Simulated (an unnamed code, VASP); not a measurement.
# Ta: VASP beside the unnamed code

```
CELL_PARAMETERS angstrom
-1.44253 1.44253 2.16379
1.44253 -1.44253 2.16379
1.44253 1.44253 -2.16379
ATOMIC_POSITIONS crystal
Ta 0.00000 0.00000 0.00000
```

Alike in both runs: task single point; functional r2SCAN; k mesh 22 × 22 × 22; occupations gaussian, width 0.15 eV; no spin polarisation.

```csv
,VASP,unnamed code
version,VASP 6.6.1,unnamed code
potentials or method,"VASP PAW PBE potentials, release 64 (Ta_pv)","scalar-relativistic, plane waves, PAW"
plane-wave cutoff (eV),520,500
valence electrons in the cell,11,13
```

The unnamed code gave:

* gap on the k mesh at the Fermi level (eV): none
* pressure (GPa): 6.4
* traceless stress, the component that is largest in VASP (GPa): 5.00

Question: Which values does VASP return?

Answer: gap on the k mesh at the Fermi level (eV): none; pressure (GPa): 6.9; traceless stress, the component that is largest in VASP (GPa): 4.95.

VASP's potentials were made for PBE, not for r2SCAN. A gap of «none» marks a metal or a gap that the smearing closes. VASP's potentials hold 11 valence electrons a cell and the unnamed code's 13, so a difference there can come from the potentials and not from the codes.

Spin-orbit coupling is off throughout.

Run times:

|  | VASP | unnamed code |
| --- | --- | --- |
| wall time | not given | 21 s |
| run on | 1 core | 1 thread |
| processor | AMD EPYC 7R13 | Arm Neoverse V1 |
| launch command | `mpirun -np 1 vasp_std > vasp.out` | `dft run input.yaml --threads 1 --pin off --max-ram 2560MiB --backend cpu --events-out ev --progress --plain --runs-dir out` |

Each run was timed once on a shared host, so it is rough. A time includes anything else that the run computed. The unnamed code was a development build.
